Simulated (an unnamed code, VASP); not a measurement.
CaB6 in VASP and in the unnamed code

File POSCAR:

```
CaB6
1.0
    4.1450000000      0.0000000000      0.0000000000
    0.0000000000      4.1450000000      0.0000000000
    0.0000000000      0.0000000000      4.1450000000
Ca B
1 6
Direct
    0.5000000000      0.5000000000      0.5000000000
    0.0000000000      0.0000000000      0.2930000000
    0.0000000000      0.0000000000      0.7070000000
    0.2930000000      0.0000000000      0.0000000000
    0.7070000000      0.0000000000      0.0000000000
    0.0000000000      0.2930000000      0.0000000000
    0.0000000000      0.7070000000      0.0000000000
```

INCAR.step1

```
SYSTEM = CaB6
ALGO = Normal
EDIFF = 1E-4
ENCUT = 520
GGA = PE
ISMEAR = 0
LASPH = .TRUE.
LCHARG = .FALSE.
LREAL = .FALSE.
LWAVE = .TRUE.
NBANDS = 23
NELM = 60
PREC = Accurate
SIGMA = 0.1
```

The input INCAR.step2:

```
SYSTEM = CaB6
ALGO = Normal
EDIFF = 1E-6
ENCUT = 520
ISIF = 2
ISMEAR = 0
ISTART = 1
LASPH = .TRUE.
LCHARG = .FALSE.
LMIXTAU = .TRUE.
LREAL = .FALSE.
LWAVE = .FALSE.
METAGGA = R2SCAN
NBANDS = 23
NELM = 60
PREC = Accurate
SIGMA = 0.1
```

KPOINTS

```
k-points
0
G
  4 4 4
  0 0 0
```

Input for the unnamed code:

```yaml
crystal:
  lattice:
    - [4.145, 0.0, 0.0]
    - [0.0, 4.145, 0.0]
    - [0.0, 0.0, 4.145]
  atoms:
    - { symbol: Ca, position: [0.5, 0.5, 0.5] }
    - { symbol: B, position: [0.0, 0.0, 0.293] }
    - { symbol: B, position: [0.0, 0.0, 0.707] }
    - { symbol: B, position: [0.293, 0.0, 0.0] }
    - { symbol: B, position: [0.707, 0.0, 0.0] }
    - { symbol: B, position: [0.0, 0.293, 0.0] }
    - { symbol: B, position: [0.0, 0.707, 0.0] }
basis:
  ecutwfc: 500
kpoints:
  mp_grid: { grid: [4, 4, 4] }
hamiltonian:
  xc: r2scan
scf:
  occupations: { method: gaussian, width: 0.1 }
output:
  forces: true
  stress: true
  eigenvalues: true
```

Alike in both runs: task single point; functional r2SCAN; k mesh 4 × 4 × 4; occupations gaussian, width 0.1 eV; no spin polarisation.

```csv
,VASP,unnamed code
version,VASP 6.6.1,unnamed code
potentials or method,"VASP PAW PBE potentials, release 64 (Ca_sv, B)","scalar-relativistic, plane waves, PAW"
plane-wave cutoff (eV),520,500
valence electrons in the cell,28,28
```

|  | VASP | unnamed code | unnamed code less VASP |
| --- | --- | --- | --- |
| gap on the k mesh at the Fermi level (eV) | 0.29 | 0.29 | -0.005 |
| least direct gap on the mesh (eV) | 0.29 | 0.29 | -0.005 |
| pressure (GPa) | 1.3 | 0.9 | -0.33 |
| rms of the force components (eV/Å) | 0.697 | 0.675 | -0.0227 |

VASP's potentials were made for PBE, not for r2SCAN. Atom by atom the forces differ by 0.023 eV/Å (rms over components).

Time and hardware:

|  | VASP | unnamed code |
| --- | --- | --- |
| wall time | not given | 3.2 s |
| run on | 1 core | 4 threads |
| processor | Intel Xeon 8259CL | Intel Xeon at 2.5 GHz (Skylake/Cascade Lake) |
| launch command | `mpirun -np 1 vasp_std > vasp.out` | `dft run input.yaml --threads 4 --pin off --max-ram 10240MiB --backend cpu --events-out ev --progress --plain --runs-dir out` |

Each run was timed once on a shared host, so it is rough. A run may also have computed things that aren't shown. The unnamed code was a development build.
